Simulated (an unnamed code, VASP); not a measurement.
**One calculation of Sn, two programs**

The input INCAR:

```
  ALGO = Normal
  EDIFF = 1E-7
  EDIFFG = -0.05
  ENCUT = 500
  GGA = PE
  GGA_COMPAT = F
  IBRION = 2
  ISIF = 3
  ISMEAR = 0
  LASPH = T
  LCHARG = F
  LREAL = F
  LWAVE = F
  NELM = 120
  NELMIN = 4
  NSW = 80
  PREC = Accurate
  SIGMA = 0.1
```

File KPOINTS:

```
k-points
0
Gamma
  8 8 8
```

POSCAR

```
Sn
1.0
    0.0000000000      1.8995741606      1.8995741606
    1.8995741606      0.0000000000      1.8995741606
    1.8995741606      1.8995741606      0.0000000000
Sn
1
Direct
    0.0000000000      0.0000000000      0.0000000000
```

Input for the unnamed code:

```yaml
crystal:
  lattice:
    - [0.0, 1.8995741606, 1.8995741606]
    - [1.8995741606, 0.0, 1.8995741606]
    - [1.8995741606, 1.8995741606, 0.0]
  atoms:
    - { symbol: Sn, position: [0.0, 0.0, 0.0] }
basis:
  ecutwfc: 420
kpoints:
  mp_grid: { grid: [8, 8, 8] }
hamiltonian:
  xc: pbe
scf:
  occupations: { method: gaussian, width: 0.1 }
output:
  forces: true
  stress: true
  eigenvalues: true
relax:
  adjacent_minimum: "off"
  f_tol: 0.05
  max_steps: 60
  cell: { stress_tol: 0.5 }
```

Alike in both runs: task relaxation of cell and atoms; functional PBE; k mesh 8 × 8 × 8; occupations gaussian, width 0.1 eV; no spin polarisation.

```csv
,VASP,unnamed code
version,VASP 6.6.1,unnamed code
potentials or method,"VASP PAW PBE potentials, release 64 (Sn_d), cutoff 500 eV","scalar-relativistic, plane waves, PAW"
valence electrons in the cell,14,14
```

The unnamed code gave:

- gap on the k mesh at the Fermi level, each at its own relaxed structure (eV): none
- relaxed volume (Å³/atom): 28.01
- relaxed cell length with the largest relative difference (Å): 3.409

Task: What did VASP give for the same quantities?

Result: gap on the k mesh at the Fermi level, each at its own relaxed structure (eV): none; relaxed volume (Å³/atom): 27.86; relaxed cell length with the largest relative difference (Å): 3.403.

A gap of «none» marks a metal or a gap that the smearing closes.

Noted on VASP's run: the volume moved by over 15 %.

How long it took:

|  | unnamed code | VASP |
| --- | --- | --- |
| wall time | 16 s | not given |
| run on | 1 thread | 1 core |
| processor | AMD EPYC (Zen 3) | Intel Xeon Platinum 8375C (Ice Lake) |
| launch command | `dft run input.yaml --threads 1 --pin off --max-ram 2560MiB --backend cpu --events-out ev --progress --plain --runs-dir out` | `mpirun -np 1 vasp_std > vasp.out` |

Each time is that of a single run on a shared host, so it is rough. The unnamed code's time covers its whole relaxation, of 11 steps. The unnamed code was a development build. These times show the scale of the cost.
